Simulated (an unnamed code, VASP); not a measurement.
**One calculation of LiF, two programs**

```
CELL_PARAMETERS angstrom
3.06395 0.00000 0.00000
-1.53197 2.65346 0.00000
0.00000 0.00000 5.00849
ATOMIC_POSITIONS crystal
Li 0.16208 0.83792 0.66667
Li 0.16208 0.32416 0.33333
Li 0.67584 0.83792 0.00000
F 0.83792 0.16208 0.66667
F 0.83792 0.67584 0.33333
F 0.32416 0.16208 0.00000
```

Alike in both runs: task relaxation of cell and atoms; functional PBE; k mesh 6 × 6 × 4; occupations gaussian, width 0.1 eV; no spin polarisation.

```csv
,VASP,unnamed code
version,VASP 6.6.1,unnamed code
potentials or method,"VASP PAW PBE potentials, release 64 (Li_sv, F), cutoff 600 eV","scalar-relativistic, plane waves, PAW"
valence electrons in the cell,30,30
```

|  | VASP | unnamed code | unnamed code less VASP |
| --- | --- | --- | --- |
| gap on the k mesh at the Fermi level, each at its own relaxed structure (eV) | 7.08 | 6.74 | -0.340 |
| relaxed volume (Å³/atom) | 9.30 | 11.80 | +2.495 |
| relaxed length of the cell vector where the two differ most in proportion (Å) | 6.271 | 8.289 | +2.0184 |

One of these differences is far larger than is usual between the two programs; its cause wasn't traced.

Noted on VASP's run: the cutoff is under 1.25 times that of the potentials, so the pressure is a little rough; the volume moved by over 15 %.

Wall times: PBE cell relaxation in the unnamed code, 75 s on one thread of Arm Neoverse V1. The hosts were shared with other jobs. The unnamed code was a development build.
